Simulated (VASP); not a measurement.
Input of a VASP 6.6.1 run:

The input INCAR:

```
SYSTEM = HfMo
PREC = Accurate ; ENCUT = 600
EDIFF = 1E-6 ; ISMEAR = -1
SIGMA = 0.05 ; LREAL = .False.
LASPH = .True. ; NELM = 80
ALGO = Normal ; ISIF = 3
LWAVE = .False. ; LCHARG = .False.
GGA = PE ; IBRION = 2
NSW = 60 ; EDIFFG = -0.01
PSTRESS = 20.0
```

File KPOINTS:

```
regular mesh
0
Gamma
  10 10 6
  0 0 0
```

The input POSCAR:

```
HfMo
1.0
    1.6712035000     -2.4724670000      0.0000000000
    1.6712035000      2.4724670000      0.0000000000
    0.0000000000      0.0000000000      4.4470110000
Hf Mo
1 1
Direct
    0.0000000000      0.0000000000      0.0000000000
    0.5000000000      0.5000000000      0.5000000000
```

Potentials or basis: VASP PAW PBE potentials, release 64 (Hf_pv, Mo_sv).

Run with:

```bash
$ cat potpaw_PBE.64/Hf_pv/POTCAR potpaw_PBE.64/Mo_sv/POTCAR > POTCAR
$ mpirun -np 1 vasp_std > vasp.out
```

**Question.** Predict the relaxed cell.

**Answer.** a = 2.960 Å, b = 2.960 Å, c = 4.435 Å, α = 90.00°, β = 90.00°, γ = 111.14°.

**Question.** What does it give for the space group after relaxing (to 0.1 Å)?

**Answer.** Cmmm (No. 65).

Step by step:
```tsv
step	energy change (eV)	largest force (eV/Å)	pressure (GPa)	volume (Å³)
1	0.0000	0.0000	-0.20	36.75
2	0.0219	0.0000	6.02	35.43
3	0.0026	0.0000	2.16	36.22
4	0.0017	0.0000	2.10	36.23
5	0.0015	0.0000	2.05	36.24
```

Caveat: the cell is relaxed towards a set pressure, so the run minimises the enthalpy, not the energy.

Run time: the PBE cell relaxation behind this (2 atoms in its input) took 5 min of wall time on one MPI rank of AMD EPYC 7R13. The host was shared with other jobs.
